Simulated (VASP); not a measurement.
AlZn2Ga3O8, 56 atoms in the cell. The typed cell holds 56 atoms: a = 8.278 Å, b = 8.278 Å, c = 8.278 Å, α = 90.00°, β = 90.00°, γ = 90.00°. 

| Item | Value |
| --- | --- |
| Program | VASP 6.6.1 |
| Task | relaxation of volume and atoms at fixed shape |
| Functional | PBEsol |
| Potentials or basis | VASP PAW PBE potentials, release 64 (Zn, Al, O, Ga_d) |
| Cutoff | 700 eV |
| k mesh | 1 × 1 × 1, shifted |
| Occupations | fermi-dirac, width 0.05 eV |
| Spin | no spin polarisation |
| Dipole correction | no |
| Further INCAR settings | LREAL = Auto; ALGO = Normal; EDIFF = 1e-07; ISYM = -1; IBRION = 2; EDIFFG = -0.03; NSW = 100; ISIF = 8 |

Potentials or basis: VASP PAW PBE potentials, release 64 (Zn, Al, O, Ga_d).

Launch:

```console
$ cat potpaw_PBE.64/Zn/POTCAR potpaw_PBE.64/Al/POTCAR potpaw_PBE.64/O/POTCAR potpaw_PBE.64/Ga_d/POTCAR > POTCAR
$ mpirun -np 1 vasp_std > vasp.out
```

Hardware: 1 thread of Intel(R) Xeon(R) Platinum 8488C (Sapphire Rapids), with other jobs on the host.

Question: How long does it take, and how much memory?

Answer: Wall time 110 min on 1 thread of Intel(R) Xeon(R) Platinum 8488C (Sapphire Rapids), on a shared host, peak memory 0.98 GiB. Counts: scf iterations 182, k points 1, ion steps 14.
